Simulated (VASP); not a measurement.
Write the native input for VASP 6.6.1 that does the following.

```yaml
Task: single point
Functional: PBE
Potentials_or_basis: VASP PAW PBE potentials, release 64 (Al, P)
Cutoff: 400 eV
k_mesh: 3 × 3 × 1
Occupations: gaussian, width 0.1 eV
Spin: no spin polarisation
Dipole_correction: yes
Further_INCAR_settings: ALGO = Normal; EDIFF = 1e-06; NBANDS = 18; NELMDL = -8
```

The structure of Al2P3 lies in POSCAR:

```
Al2P3
1.0
    6.0764672400     -3.5082497900      0.0000000000
   -0.0000010600      7.0164995700      0.0000000000
    0.0000000000      0.0000000000     14.0000000000
Al P
2 3
Direct
    0.3333333300      0.3333333300      0.5000000000
    0.6666666700      0.0000000000      0.5000000000
    0.0000000000      0.0000000000      0.5000000000
    0.6666666700      0.3333333300      0.5000000000
    0.3333333300      0.6666666700      0.5000000000
```

One way to write it, as run:

INCAR

```
SYSTEM = Al2P3
PREC = Accurate
ENCUT = 400
EDIFF = 1E-6
ISMEAR = 0
SIGMA = 0.1
LREAL = .False.
LASPH = .True.
NELM = 120
ALGO = Normal
ISIF = 2
LWAVE = .False.
LCHARG = .False.
LDIPOL = .True.
IDIPOL = 3
DIPOL = 0.5 0.5 0.500
GGA = PE
NBANDS = 18
GGA_COMPAT = .False.
NELMDL = -8
```

KPOINTS

```
regular mesh
0
Gamma
  3 3 1
  0 0 0
```

Potentials or basis: VASP PAW PBE potentials, release 64 (Al, P).

The run is started by

```console
$ cat potpaw_PBE.64/Al/POTCAR potpaw_PBE.64/P/POTCAR > POTCAR
$ mpirun -np 1 vasp_std > vasp.out
```

Results of the run:

The largest force is 0.092 eV/Å. The band gap on the k mesh is zero (an odd number of electrons rules out a gap without spin polarisation).

Caveat: an odd number of electrons without spin polarisation forces a metal; a magnetic or distorted state may lie lower.

It took 37 s on 1 thread of Intel Xeon 8481C, with other jobs on the host, peak memory 0.48 GiB.
